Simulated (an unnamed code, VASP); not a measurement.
**Hf2N: VASP beside the unnamed code**

The input INCAR:

```
PREC = Accurate
ENCUT = 520
EDIFF = 1E-6
ISMEAR = 0
SIGMA = 0.15
LREAL = F
LASPH = T
NELM = 80
ALGO = Normal
ISIF = 2
LWAVE = F
LCHARG = T
LELF = T
LVHAR = T
NBANDS = 34
```

KPOINTS

```
Automatic mesh
0
Gamma
  8 8 12
```

The input POSCAR:

```
Hf2N
1.0
    5.2521585898      0.0000000000      0.0000000000
    0.0000000000      5.2521585898      0.0000000000
    0.0000000000      0.0000000000      3.2005839592
Hf N
4 2
Direct
    0.2816036895      0.3092031779      0.0000000000
    0.7183963105      0.6907968221      0.0000000000
    0.7816036895      0.1907968221      0.5000000000
    0.2183963105      0.8092031779      0.5000000000
    0.0000000000      0.0000000000      0.0000000000
    0.5000000000      0.5000000000      0.5000000000
```

Input for the unnamed code:

```yaml
crystal:
  lattice:
    - [5.2521585898, 0.0, 0.0]
    - [0.0, 5.2521585898, 0.0]
    - [0.0, 0.0, 3.2005839592]
  atoms:
    - { symbol: Hf, position: [0.2816036895, 0.3092031779, 0.0] }
    - { symbol: Hf, position: [0.7183963105, 0.6907968221, 0.0] }
    - { symbol: Hf, position: [0.7816036895, 0.1907968221, 0.5] }
    - { symbol: Hf, position: [0.2183963105, 0.8092031779, 0.5] }
    - { symbol: "N", position: [0.0, 0.0, 0.0] }
    - { symbol: "N", position: [0.5, 0.5, 0.5] }
basis:
  ecutwfc: 520.0
kpoints:
  mp_grid: { grid: [8, 8, 12] }
hamiltonian:
  xc: lda
  pseudopotentials: { kind: paw, paw: { folder: soft_1 } }
scf:
  occupations: { method: gaussian, width: 0.15 }
output:
  forces: true
  stress: true
  eigenvalues: true
```

Change from the starting cell: mode 4 frozen in at -0.102 Å, normal strain along x +0.0000.

Alike in both runs: task single point; functional LDA; k mesh 8 × 8 × 12; occupations gaussian, width 0.15 eV; no spin polarisation.

|  | VASP | unnamed code |
| --- | --- | --- |
| version | VASP 6.6.1 | unnamed code |
| potentials or method | VASP PAW LDA potentials, release 64 (Hf_pv, N), cutoff 520 eV | scalar-relativistic, plane waves, PAW |
| valence electrons in the cell | 50 | 114 |

|  | VASP | unnamed code | unnamed code less VASP |
| --- | --- | --- | --- |
| gap on the k mesh at the Fermi level (eV) | none | none | - |
| pressure (GPa) | -0.4 | -0.2 | +0.19 |
| traceless stress, the component that is largest in VASP (GPa) | 2.94 | 2.89 | -0.048 |
| rms of the force components (eV/Å) | 0.036 | 0.032 | -0.0035 |

LDA's correlation is that of Perdew and Zunger in VASP and of Perdew and Wang (1992) in the unnamed code. Atom by atom the forces differ by 0.004 eV/Å (rms over components). A gap of «none» marks a metal or a gap that the smearing closes. VASP's potentials hold 50 valence electrons a cell and the unnamed code's 114, so a difference there can come from the potentials and not from the codes.

Spin-orbit coupling is off throughout.

How long it took:

- unnamed code: 45 s of wall time on 4 threads of an Arm Neoverse N1, started by `dft run input.yaml --threads 4 --pin off --max-ram 8192MiB --backend cpu --events-out ev --progress --plain --runs-dir out`.

Each time is that of a single run on a shared host, so it is rough. A run may also have computed things that aren't shown. The unnamed code was a development build.
